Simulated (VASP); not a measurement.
Write the native input for VASP 6.6.1 that does the following.

```
Task                   : single point
Functional             : LDA
Potentials or basis    : VASP PAW LDA potentials, release 64 (Sr_sv, Cu, Se, O)
Cutoff                 : 600 eV
k mesh                 : 7 × 7 × 4
Occupations            : methfessel-paxton, width 0.15 eV
Spin                   : no spin polarisation
Dipole correction      : no
Further INCAR settings : ALGO = Normal; EDIFF = 1e-06; NBANDS = 34
```

The structure of Sr2CuSeO2 lies in POSCAR:

```
Sr2CuSeO2
1.0
    3.9513880000      0.0000000000      0.0000000000
    0.0000000000      3.9513880000      0.0000000000
    0.0000000000      0.0000000000      6.9866850000
Sr Cu Se O
2 1 1 2
Direct
    0.0000000000      0.0000000000      0.2425250000
    0.0000000000      0.0000000000      0.7574750000
    0.5000000000      0.5000000000      0.0000000000
    0.5000000000      0.5000000000      0.5000000000
    0.0000000000      0.5000000000      0.0000000000
    0.5000000000      0.0000000000      0.0000000000
```

The input as run:

INCAR

```
SYSTEM = Sr2CuSeO2
ALGO = Normal
EDIFF = 1E-6
ENCUT = 600
GGA = CA
GGA_COMPAT = .FALSE.
ISIF = 2
ISMEAR = 1
LASPH = .TRUE.
LCHARG = .FALSE.
LREAL = .FALSE.
LWAVE = .FALSE.
NBANDS = 34
NELM = 120
PREC = Accurate
SIGMA = 0.15
```

KPOINTS

```
k-points
0
G
  7 7 4
  0 0 0
```

Potentials or basis: VASP PAW LDA potentials, release 64 (Sr_sv, Cu, Se, O).

Command:

```console
$ cat potpaw_LDA.64/Sr_sv/POTCAR potpaw_LDA.64/Cu/POTCAR potpaw_LDA.64/Se/POTCAR potpaw_LDA.64/O/POTCAR > POTCAR
$ mpirun -np 1 vasp_std > vasp.out
```

Results of the run:

```
Pressure               : -6.7 GPa
Largest force          : 0.513 eV/Å
Band gap on the k mesh : zero (an odd number of electrons rules out a gap without spin polarisation)
```

Caveat: the cell stands under tension; an odd number of electrons without spin polarisation forces a metal; a magnetic or distorted state may lie lower; semilocal functionals often make such compounds metallic where correlation or magnetic order opens a gap, which also shifts bond lengths.

It took 2.2 min on 1 thread of Intel Xeon 8481C, on a shared host, peak memory 0.29 GiB.
